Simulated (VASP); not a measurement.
Input of a VASP 6.6.1 run:

File INCAR:

```
  PREC = Accurate
  ENCUT = 500
  EDIFF = 1E-6
  ISMEAR = 1
  SIGMA = 0.0243
  LREAL = F
  LASPH = T
  NELM = 120
  ALGO = Normal
  ISIF = 2
  LWAVE = F
  LCHARG = F
  GGA = PE
  NBANDS = 16
  GGA_COMPAT = F
```

Contents of KPOINTS:

```
Automatic mesh
0
Gamma
  9 9 9
```

Contents of POSCAR:

```
BaBr
1.0
    0.0000000000      3.2121380000      3.2121380000
    3.2121380000      0.0000000000      3.2121380000
    3.2121380000      3.2121380000      0.0000000000
Ba Br
1 1
Direct
    0.0000000000      0.0000000000      0.0000000000
    0.5000000000      0.5000000000      0.5000000000
```

Potentials or basis: VASP PAW PBE potentials, release 64 (Ba_sv, Br).

Command:

```console
$ cat potpaw_PBE.64/Ba_sv/POTCAR potpaw_PBE.64/Br/POTCAR > POTCAR
$ mpirun -np 1 vasp_std > vasp.out
```

Question: Predict the band gap on the k mesh.

Answer: Zero (an odd number of electrons rules out a gap without spin polarisation).

Question: Predict the pressure.

Answer: 3.7 GPa.

Caveat: the cell stands under pressure; spin-orbit coupling is left out, which moves the levels of the heavy elements; an odd number of electrons without spin polarisation forces a metal; a magnetic or distorted state may lie lower.

Time and hardware: the PBE single point behind this (2 atoms in its input) needed 27 s of wall time on one MPI rank of Intel Xeon 8481C. The host was shared with other jobs.
